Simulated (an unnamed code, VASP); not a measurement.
One calculation of Si, two programs

```xyz
4
Lattice="-3.7136 3.7136 1.9304 3.7136 -3.7136 1.9304 3.4794 3.4794 -1.9304" Properties=species:S:1:pos:R:3 pbc="T T T"
Si    1.2429    1.2429    0.0000
Si    2.2365    2.2365    1.9304
Si    2.3870   -2.3870    1.9304
Si   -2.3870    2.3870    1.9304
```

Change from the starting cell: engineering shear strain xy -0.0700, equal normal strain along x and y +0.0750.

Alike in both runs: task single point; functional PBE; k mesh 10 × 10 × 10; occupations gaussian, width 0.05 eV; no spin polarisation.

|  | VASP | unnamed code |
| --- | --- | --- |
| version | VASP 6.6.1 | unnamed code |
| potentials or method | VASP PAW PBE potentials, release 64 (Si) | scalar-relativistic, plane waves, PAW |
| plane-wave cutoff (eV) | 520 | 420 |
| valence electrons in the cell | 16 | 16 |

```csv
,VASP,unnamed code,unnamed code less VASP
gap on the k mesh at the Fermi level (eV),none,none,-
pressure (GPa),-8.2,-8.2,+0.03
"traceless stress, the component that is largest in VASP (GPa)",5.72,5.72,-0.006
rms of the force components (eV/Å),0.288,0.289,+0.0012
```

Atom by atom the forces differ by 0.001 eV/Å (rms over components). A gap of «none» marks a metal or a gap that the smearing closes.

How long it took:

|  | VASP | unnamed code |
| --- | --- | --- |
| wall time | not given | 12 s |
| run on | 1 core | 1 thread |
| processor | Intel Xeon 6975P-C (Granite Rapids) | AMD EPYC 7R43 (Zen 3) |
| launch command | `mpirun -np 1 vasp_std > vasp.out` | `dft run input.yaml --threads 1 --pin off --max-ram 2048MiB --backend cpu --events-out ev --progress --plain --runs-dir out` |

Each run was timed once on a host shared with other jobs, which can slow it. A run may also have computed things that aren't shown. The unnamed code was a development build.
